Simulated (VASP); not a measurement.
# Zn in VASP: a series of runs

Zn is run at these levels: PBEsol; tasks: single point, relaxation of cell and atoms.

All numbers are computed with VASP 6.6.1; they aren't measurements. Logs are shortened: lines on timing, memory, paths and dates and some standing lists are left out, and cuts for length are marked.

### Step 1. The cell of the first run

It takes space group R-3m (No. 166, trigonal). The conventional cell has a = 2.590 Å, b = 2.590 Å, c = 22.152 Å, α = 90.00°, β = 90.00°, γ = 120.00°. Zn (site symmetry -3m) has 12 Zn at 2.59 to 2.89 Å within 3.4 Å. Within 3.4 Å of Zn (site symmetry 3m) lie 12 Zn at 2.59 to 2.89 Å.

### Step 2. Single point, PBEsol

File INCAR:

```
SYSTEM = Zn
  ALGO = Fast
  EDIFF = 1E-6
  ENCUT = 520
  GGA = PS
  ISIF = 2
  ISMEAR = 0
  LASPH = .TRUE.
  LCHARG = .FALSE.
  LREAL = .FALSE.
  LWAVE = .FALSE.
  NBANDS = 25
  NELM = 60
  PREC = Accurate
  SIGMA = 0.1
```

File KPOINTS:

```
k-points
0
G
  21 21 21
  0 0 0
```

File POSCAR:

```
Zn
1.0
    1.2948795098      0.7475990335      7.3841068634
   -1.2948795098      0.7475990335      7.3841068634
    0.0000000000     -1.4951980671      7.3841068634
Zn
3
Direct
    0.0000000000      0.0000000000      0.0000000000
    0.2218055651      0.2218055651      0.2218055651
    0.7781944349      0.7781944349      0.7781944349
```

Potentials or basis: VASP PAW PBE potentials, release 64 (Zn).

The run is started by

```console
$ cat potpaw_PBE.64/Zn/POTCAR > POTCAR
$ mpirun -np 1 vasp_std > vasp.out
```

OUTCAR:

```text
SYSTEM = Zn
   EDIFF = 1E-6
   ENCUT = 520
   GGA = PS
   ISIF = 2
   ISMEAR = 0
   LASPH = .TRUE.
   LREAL = .FALSE.
   NELM = 60
   PREC = Accurate

 ion  position               nearest neighbor table
   1  0.000  0.000  0.000-   3 2.89   2 2.89   3 2.89   3 2.89   2 2.89   2 2.89
   2  0.222  0.222  0.222-   3 2.86   3 2.86   3 2.86   1 2.89   1 2.89   1 2.89
   3  0.778  0.778  0.778-   2 2.86   2 2.86   2 2.86   1 2.89   1 2.89   1 2.89

  LATTYP: Found a trigonal (rhomboedric) cell.
 ALAT       =     7.5339665137
 COS(alpha) =     0.9409198837

  Lattice vectors:

 A1 = (   1.2948795098,   0.7475990335,   7.3841068634)
 A2 = (  -1.2948795098,   0.7475990335,   7.3841068634)
 A3 = (   0.0000000000,  -1.4951980671,   7.3841068634)

Analysis of symmetry for initial positions (statically):
=====================================================================
 Subroutine PRICEL returns:
 Original cell was already a primitive cell.

 Routine SETGRP: Setting up the symmetry group for a
 trigonal (rhombohedral) supercell.

 Subroutine GETGRP returns: Found 12 space group operations
 (whereof 12 operations were pure point group operations)
 out of a pool of 12 trial point group operations.

The static configuration has the point symmetry D_3d.

Analysis of symmetry for dynamics (positions and initial velocities):
=====================================================================
 Subroutine PRICEL returns:
 Original cell was already a primitive cell.

 Routine SETGRP: Setting up the symmetry group for a
 trigonal (rhombohedral) supercell.

 Subroutine GETGRP returns: Found 12 space group operations
 (whereof 12 operations were pure point group operations)
 out of a pool of 12 trial point group operations.

The dynamic configuration has the point symmetry D_3d.

 Subroutine INISYM returns: Found 12 space group operations
 (whereof 12 operations are pure point group operations),
 and found     1 'primitive' translations

----------------------------------------------------------------------------------------

                                     Primitive cell

  volume of cell :      42.8891

  direct lattice vectors                    reciprocal lattice vectors
     1.294879510  0.747599034  7.384106863     0.386136313  0.222935904  0.045141997
    -1.294879510  0.747599034  7.384106863    -0.386136313  0.222935904  0.045141997
     0.000000000 -1.495198067  7.384106863     0.000000000 -0.445871809  0.045141997

  length of vectors
     7.533966514  7.533966514  7.533966514     0.448151168  0.448151168  0.448151168

  position of ions in fractional coordinates (direct lattice)
     0.000000000  0.000000000  0.000000000
     0.221805565  0.221805565  0.221805565
     0.778194435  0.778194435  0.778194435

  ion indices of the primitive-cell ions
   primitive index   ion index
                 1           1
                 2           2
                 3           3

----------------------------------------------------------------------------------------

 KPOINTS: k-points

Automatic generation of k-mesh.
 Grid dimensions read from file:
 generate k-points for:   21   21   21

 Generating k-lattice:

  Cartesian coordinates                     Fractional coordinates (reciprocal lattice)
     0.018387443  0.010615995  0.002149619     0.047619048  0.000000000  0.000000000
    -0.018387443  0.010615995  0.002149619     0.000000000  0.047619048  0.000000000
     0.000000000 -0.021231991  0.002149619     0.000000000  0.000000000  0.047619048

  Length of vectors
     0.021340532  0.021340532  0.021340532

  Shift w.r.t. Gamma in fractional coordinates (k-lattice)
     0.000000000  0.000000000  0.000000000

 Subroutine IBZKPT returns following result:
 ===========================================

 Found    891 irreducible k-points:

 Following reciprocal coordinates:
            Coordinates               Weight
  0.000000  0.000000  0.000000      1.000000
  0.047619  0.000000 -0.000000      6.000000
  0.095238  0.000000  0.000000      6.000000
  0.142857  0.000000  0.000000      6.000000
  0.190476  0.000000  0.000000      6.000000
  0.238095 -0.000000 -0.000000      6.000000
[... 16 lines left out ...]
 -0.428571  0.047619 -0.000000     12.000000
 -0.380952  0.047619 -0.000000     12.000000
 [... further k-points ...]
   k-points           NKPTS =    891   k-points in BZ     NKDIM =    891   number of bands    NBANDS=     25
   number of dos      NEDOS =    301   number of ions     NIONS =      3
   total plane-waves  NPLWV = 175616
   dimension x,y,z NGX =    56 NGY =   56 NGZ =   56
   dimension x,y,z NGXF=   112 NGYF=  112 NGZF=  112
   ions per type =               3
   NGX,Y,Z   is equivalent  to a cutoff of  12.36, 12.36, 12.36 a.u.
   NGXF,Y,Z  is equivalent  to a cutoff of  24.71, 24.71, 24.71 a.u.
 SYSTEM =  Zn
   PREC   = accura    normal or accurate (medium, high low for compatibility)
   ISTART =      0    job   : 0-new  1-cont  2-samecut
   ICHARG =      2    charge: 1-file 2-atom 10-const
   ISPIN  =      1    spin polarized calculation?
   LNONCOLLINEAR =      F non collinear calculations
   LSORBIT =      F    spin-orbit coupling
   LASPH  =      T    aspherical Exc in radial PAW
   ENCUT  =  520.0 eV  38.22 Ry    6.18 a.u.  14.01 14.01 14.01*2*pi/ulx,y,z
   NELM   =     60;   NELMIN=  2; NELMDL= -5     # of ELM steps
   EDIFF  = 0.1E-05   stopping-criterion for ELM
   LREAL  =      F    real-space projection
[... 7 lines left out ...]
   TEBEG  =    0.0;   TEEND  =   0.0 temperature during run
   PSTRESS=    0.0 pullay stress
   NELECT =      36.0000    total number of electrons
   NUPDOWN=      -1.0000    fix difference up-down
   EMIN   =  10.00;   EMAX   =-10.00  energy-range for DOS
   EFERMI =   0.00;   METHOD = LEGACY
   ISMEAR =     0;   SIGMA  =   0.10  broadening in eV -4-tet -1-fermi 0-gaus
   EFERMI_NEDOS =   21; number of points for ismear=-14 and -15
   IALGO  =     68    algorithm
   IMIX   =      4    mixing-type and parameters
     AMIX     =   0.40;   BMIX     =  1.00
     AMIX_MAG =   1.60;   BMIX_MAG =  1.00
  volume/ion in A,a.u.               =      14.30        96.48
  Fermi-wavevector in a.u.,A,eV,Ry     =   1.544282  2.918269 32.447260  2.384806
  Thomas-Fermi vector in A             =   2.649825
   LORBIT       =      0    0 simple, 1 ext, 2 COOP (PROOUT), +10 PAW based schemes
   GGA     = PS    functional components
   LHFCALC =     F    Hartree Fock is set to
   AEXX    =    0.0000 exact exchange contribution
   IVDW    =     0    specifies the selected vdW correction
   LEPSILON=     F    determine dielectric tensor
   LRPA    =     F    only Hartree local field effects (RPA)
 non-spin polarized calculation
 RMM-DIIS sequential band-by-band and
 Gauss-broadening in eV      SIGMA  =   0.10
  energy-cutoff  :      520.00
  volume of cell :       42.89
 maximum number of plane-waves:      1173
   NGX = 27   NGY = 27   NGZ = 27

 number of electron      35.9999997 magnetization

 Free energy of the ion-electron system (eV)
  ---------------------------------------------------
  ext. energy  EPLUGINS =         0.00000000
  ---------------------------------------------------
  free energy    TOTEN  =        -4.73763074 eV

  energy without entropy =       -4.73510672  energy(sigma->0) =       -4.73636873

 E-fermi :   3.3538     XC(G=0): -12.0241

 val. band max:        3.3534027191   @ k =  -0.1429  -0.4762   0.0476
 cond. band min:       3.3573813606   @ k =  -0.3333  -0.3810   0.2381
 fundamental gap:      0.0039786415
 Fermi energy:         3.3537511151

 k-point     1 :       0.0000    0.0000    0.0000
  band No.  band energies     occupation
      1      -7.5398      2.00000
      2      -5.7635      2.00000
      3      -5.7512      2.00000
      4      -4.7370      2.00000
      5      -4.4508      2.00000
      6      -4.4508      2.00000
[... 17 lines left out ...]
     24      22.6343      0.00000
     25      22.8756      0.00000

 k-point     2 :       0.0476    0.0000   -0.0000
  band No.  band energies     occupation
      1      -7.4675      2.00000
      2      -5.7283      2.00000
      3      -5.6905      2.00000
      4      -4.7270      2.00000
      5      -4.4619      2.00000
      6      -4.4451      2.00000
[... 17 lines left out ...]
     24      21.7380      0.00000
     25      21.8024      0.00000

 k-point     3 :       0.0952    0.0000    0.0000
  band No.  band energies     occupation
      1      -7.2523      2.00000
      2      -5.6049      2.00000
      3      -5.5420      2.00000
      4      -4.7000      2.00000
      5      -4.4929      2.00000
      6      -4.4724      2.00000
[... 17 lines left out ...]
     24      20.5220      0.00000
     25      20.7216      0.00000

 k-point     4 :       0.1429    0.0000    0.0000
  band No.  band energies     occupation
      1      -6.9015      2.00000
      2      -5.4128      2.00000
      3      -5.3403      2.00000
      4      -4.6672      2.00000
      5      -4.5374      2.00000
      6      -4.5178      2.00000
[... 17 lines left out ...]
     24      19.3707      0.00000
     25      19.9876      0.00000
[... 477 lines left out ...]
 k-point    22 :      -0.4762    0.0476   -0.0000
  band No.  band energies     occupation
      1      -5.2866      2.00000
      2      -5.2439      2.00000
      3      -5.2353      2.00000
      4      -4.9768      2.00000
      5      -4.9338      2.00000
      6      -4.5926      2.00000
[... 17 lines left out ...]
     24      12.7572      0.00000
     25      14.1579      0.00000

 k-point    23 :      -0.4286    0.0476   -0.0000
  band No.  band energies     occupation
      1      -5.2743      2.00000
      2      -5.2411      2.00000
      3      -5.2175      2.00000
      4      -4.9703      2.00000
      5      -4.9218      2.00000
      6      -4.5796      2.00000
[... 17 lines left out ...]
     24      12.2016      0.00000
     25      14.2383      0.00000

 k-point    24 :      -0.3810    0.0476   -0.0000
  band No.  band energies     occupation
      1      -5.2472      2.00000
      2      -5.2203      2.00000
      3      -5.1756      2.00000
      4      -4.9458      2.00000
      5      -4.8907      2.00000
      6      -4.5502      2.00000
[... 17 lines left out ...]
     24      13.2729      0.00000
     25      14.5917      0.00000

 [... further k-points ...]

------------------------ aborting loop because EDIFF is reached ----------------------------------------

  FORCE on cell =-STRESS in cart. coord.  units (eV):
  Direction    XX          YY          ZZ          XY          YZ          ZX
  --------------------------------------------------------------------------------------
  -------------------------------------------------------------------------------------
  Total        0.0868466      0.0868466      0.0075212     -0.0000000     -0.0000000      0.0000000
  in kB        3.2442649      3.2442649      0.2809625     -0.0000000     -0.0000000      0.0000000
  external PRESSURE =       2.2564975 kB  Pullay stress =       0.0000000 kB

 VOLUME and BASIS-vectors are now :
 -----------------------------------------------------------------------------
  energy-cutoff  :      520.00
  volume of cell :       42.89
      direct lattice vectors                 reciprocal lattice vectors
     1.294879510  0.747599034  7.384106863     0.386136313  0.222935904  0.045141997
    -1.294879510  0.747599034  7.384106863    -0.386136313  0.222935904  0.045141997
     0.000000000 -1.495198067  7.384106863     0.000000000 -0.445871809  0.045141997

 POSITION                                       TOTAL-FORCE (eV/Angst)
 -----------------------------------------------------------------------------------
      0.00000      0.00000      0.00000         0.000000      0.000000      0.000000
      0.00000     -0.00000      4.91351        -0.000000     -0.000000      0.001821
      0.00000     -0.00000     17.23881        -0.000000      0.000000     -0.001821
 -----------------------------------------------------------------------------------
    total drift:                                0.000000     -0.000000      0.000000

  FREE ENERGIE OF THE ION-ELECTRON SYSTEM (eV)
  ---------------------------------------------------
  free  energy   TOTEN  =        -4.7376307418 eV

  energy  without entropy=       -4.7351067221  energy(sigma->0) =       -4.73636873
```

Run time: 46 min. Hardware: 1 thread of AMD EPYC 9R45 (Zen 5), shared host; peak memory 0.94 GiB.

Results:

| Quantity | Value |
| --- | --- |
| Free energy | -4.7376 eV |
| Pressure | 0.2 GPa |
| Band gap on the k mesh | zero (bands 18 and 19 overlap by 4.91 eV) |

Caveat: the PAW data sets were made with another functional, which shifts forces and pressure a little.

(Continued in part 2 of 2.)
